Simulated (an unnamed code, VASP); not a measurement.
# One calculation of CaF2, two programs

```
Ca F
1.0
     3.74957    0.02343    0.00000
     0.02343    3.74957    0.00000
     0.00000    0.00000    3.02289
Ca F
1 2
Cartesian
  0.0000 0.0000 1.5114
  0.0117 1.8748 0.0000
  1.8748 0.0117 0.0000
```

Change from the starting cell: strain +0.0125 x Voigt [0, 0, 0, 0, 0, 1], atoms carried along.

Alike in both runs: task single point; functional PBE; k mesh 6 × 6 × 8; occupations gaussian, width 0.05 eV; no spin polarisation.

```csv
,VASP,unnamed code
version,VASP 6.6.1,unnamed code
potentials or method,"VASP PAW PBE potentials, release 64 (Ca_sv, F)","scalar-relativistic, plane waves, PAW"
plane-wave cutoff (eV),600,420
valence electrons in the cell,24,24
```

|  | VASP | unnamed code | unnamed code less VASP |
| --- | --- | --- | --- |
| gap on the k mesh at the Fermi level (eV) | 5.14 | 5.15 | +0.009 |
| least direct gap on the mesh (eV) | 5.69 | 5.70 | +0.009 |
| pressure (GPa) | -0.1 | -0.2 | -0.11 |
| traceless stress, the component that is largest in VASP (GPa) | -0.63 | -0.64 | -0.004 |
